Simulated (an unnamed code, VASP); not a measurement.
# One calculation of Sr2SO, two programs

```xyz
4
Lattice="1.9598 1.1315 6.4956 -1.9598 1.1315 6.4956 0.0000 -2.2630 6.4956" Properties=species:S:1:pos:R:3 pbc="T T T"
O     1.9598    1.1315    6.4956
S     0.0000    0.0000    9.7433
Sr    0.0000    0.0000    5.0732
Sr    0.0000    0.0000   14.4135
```

Alike in both runs: task single point; functional PBE; k mesh 6 × 6 × 6; no spin polarisation.

|  | VASP | unnamed code |
| --- | --- | --- |
| version | VASP 6.6.1 | unnamed code |
| potentials or method | VASP PAW PBE potentials, release 64 (O, S, Sr_sv) | plane waves, PAW |
| plane-wave cutoff (eV) | 520 | 420 |
| occupations | gaussian, width 0.01 eV | fixed |
| valence electrons in the cell | 32 | 32 |

```csv
,VASP,unnamed code,unnamed code less VASP
gap on the k mesh at the Fermi level (eV),2.40,2.42,+0.028
pressure (GPa),2.3,2.0,-0.30
"traceless stress, the component that is largest in VASP (GPa)",0.08,0.07,-0.006
rms of the force components (eV/Å),0.024,0.025,+0.0015
```

Atom by atom the forces differ by 0.002 eV/Å (rms over components).

How long it took:

|  | VASP | unnamed code |
| --- | --- | --- |
| wall time | not given | 1.8 s |
| run on | 1 core | 2 threads |
| processor | Intel Xeon 6975P-C (Granite Rapids) | Arm Neoverse V1 |
| launch command | `mpirun -np 1 vasp_std > vasp.out` | `dft run input.yaml --threads 2 --pin off --max-ram 2764MiB --backend cpu --events-out ev --progress --plain --runs-dir out` |

Each time is that of a single run on a shared host, so it is rough. A time includes anything else that the run computed. The unnamed code was a development build. These times show the scale of the cost.
